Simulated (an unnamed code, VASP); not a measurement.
Two plane-wave programs on SrHf31O64

```
CELL_PARAMETERS angstrom
10.32324 0.00000 -0.01007
0.00000 10.42499 0.00000
-1.78582 0.00000 10.55519
ATOMIC_POSITIONS crystal
Hf 0.13553 0.22907 0.35512
Hf 0.35866 0.47904 0.39355
Hf 0.36249 0.27227 0.14691
Hf 0.13797 0.02215 0.10602
Hf 0.14075 0.22979 0.85640
Hf 0.36275 0.47962 0.89566
Hf 0.35845 0.26738 0.64663
Hf 0.13658 0.01883 0.60471
Hf 0.13757 0.72966 0.35469
Hf 0.36097 0.98052 0.39677
Hf 0.36089 0.77236 0.14691
Hf 0.13933 0.52312 0.10418
Hf 0.13901 0.72987 0.85431
Hf 0.36070 0.98095 0.89882
Hf 0.36022 0.77304 0.64850
Hf 0.14001 0.52044 0.60383
Hf 0.64114 0.22795 0.35470
Hf 0.86152 0.48112 0.39667
Hf 0.86114 0.27338 0.14630
Hf 0.63958 0.02183 0.10435
Hf 0.64226 0.23017 0.85544
Hf 0.86334 0.48006 0.89658
Hf 0.86546 0.26963 0.64692
Hf 0.63987 0.02022 0.60613
Hf 0.63963 0.72832 0.35387
Hf 0.85977 0.97759 0.39784
Hf 0.86094 0.77113 0.14612
Hf 0.64007 0.52168 0.10400
Hf 0.63900 0.73183 0.85383
Hf 0.86310 0.97821 0.89581
Hf 0.85979 0.76675 0.64562
O 0.20862 0.37075 0.48642
O 0.27533 0.12336 0.26283
O 0.27552 0.12966 0.01432
O 0.22555 0.37953 0.23879
O 0.03213 0.16417 0.17434
O 0.46757 0.41508 0.07631
O 0.46939 0.33706 0.32487
O 0.03075 0.08614 0.42523
O 0.22724 0.37230 0.99039
O 0.27518 0.12000 0.76395
O 0.27320 0.12784 0.51207
O 0.22684 0.37861 0.74069
O 0.03539 0.16318 0.67592
O 0.44339 0.40461 0.56490
O 0.46998 0.33795 0.82574
O 0.03361 0.08779 0.92572
O 0.22260 0.87275 0.48859
O 0.27146 0.62454 0.25835
O 0.27765 0.62951 0.01134
O 0.22361 0.88071 0.24014
O 0.03160 0.66447 0.17355
O 0.46655 0.91731 0.07997
O 0.46675 0.83934 0.32640
O 0.03571 0.58544 0.42312
O 0.22471 0.87210 0.99131
O 0.27646 0.62190 0.76178
O 0.27610 0.63011 0.51088
O 0.22247 0.87971 0.74092
O 0.03511 0.66506 0.67466
O 0.46299 0.91989 0.57833
O 0.46490 0.84018 0.83291
O 0.03645 0.58696 0.92563
O 0.73938 0.35825 0.48349
O 0.77592 0.12141 0.26172
O 0.77616 0.13037 0.01162
O 0.72371 0.37928 0.23807
O 0.53356 0.16462 0.17313
O 0.96884 0.41362 0.07570
O 0.96621 0.33736 0.32376
O 0.53248 0.08799 0.42495
O 0.72464 0.37370 0.99276
O 0.77721 0.11716 0.76187
O 0.77660 0.12273 0.51389
O 0.74158 0.36397 0.75520
O 0.53474 0.16535 0.67549
O 0.96794 0.41725 0.57884
O 0.97808 0.34175 0.82601
O 0.53296 0.08685 0.92565
O 0.71977 0.87296 0.49021
O 0.77425 0.62071 0.25720
O 0.77574 0.62924 0.01320
O 0.72441 0.87939 0.23951
O 0.53392 0.66939 0.16795
O 0.96753 0.91420 0.07687
O 0.96588 0.83589 0.32628
O 0.52235 0.59012 0.40374
O 0.72528 0.87382 0.99005
O 0.78762 0.63029 0.77333
O 0.78728 0.63808 0.49938
O 0.72530 0.87908 0.74024
O 0.53118 0.68451 0.67930
O 0.96584 0.91224 0.57611
O 0.97028 0.83912 0.82652
O 0.53439 0.58559 0.92183
Sr 0.63789 0.51316 0.60734
```

Alike in both runs: functional PBE; k mesh 1 × 1 × 1; occupations fermi-dirac, width 0.01 eV; no spin polarisation.

The unnamed code relaxed the structure, and its values are those at the end. VASP's run is a single point on that final structure, the one shown.

|  | VASP | unnamed code |
| --- | --- | --- |
| version | VASP 6.6.1 | unnamed code |
| potentials or method | VASP PAW PBE potentials, release 64 (Hf_pv, O, Sr_sv) | plane-wave PAW DFT |
| plane-wave cutoff (eV) | 520 | 420 |
| valence electrons in the cell | 704 | 1200 |

```tsv
	VASP	unnamed code	unnamed code less VASP
rms of the force components (eV/Å)	0.041	0.003	-0.0378
```

VASP's potentials hold 704 valence electrons a cell and the unnamed code's 1200, so a difference there can come from the potentials and not from the codes.

Neither program's run includes spin-orbit coupling.

Run times:

|  | unnamed code | VASP |
| --- | --- | --- |
| wall time | 8 s | not given |
| run on | 4 threads | 1 core |
| processor | AMD EPYC 7R13 (Zen 3) | Intel Xeon 8259CL |
| GPUs | 1 NVIDIA H100 GPU | none |
| launch command | not recorded | `mpirun -np 1 vasp_gam > vasp.out` |

Each run was timed once on a shared host, so it is rough. The unnamed code's time covers its whole relaxation, of 6 steps. The unnamed code was a development build.
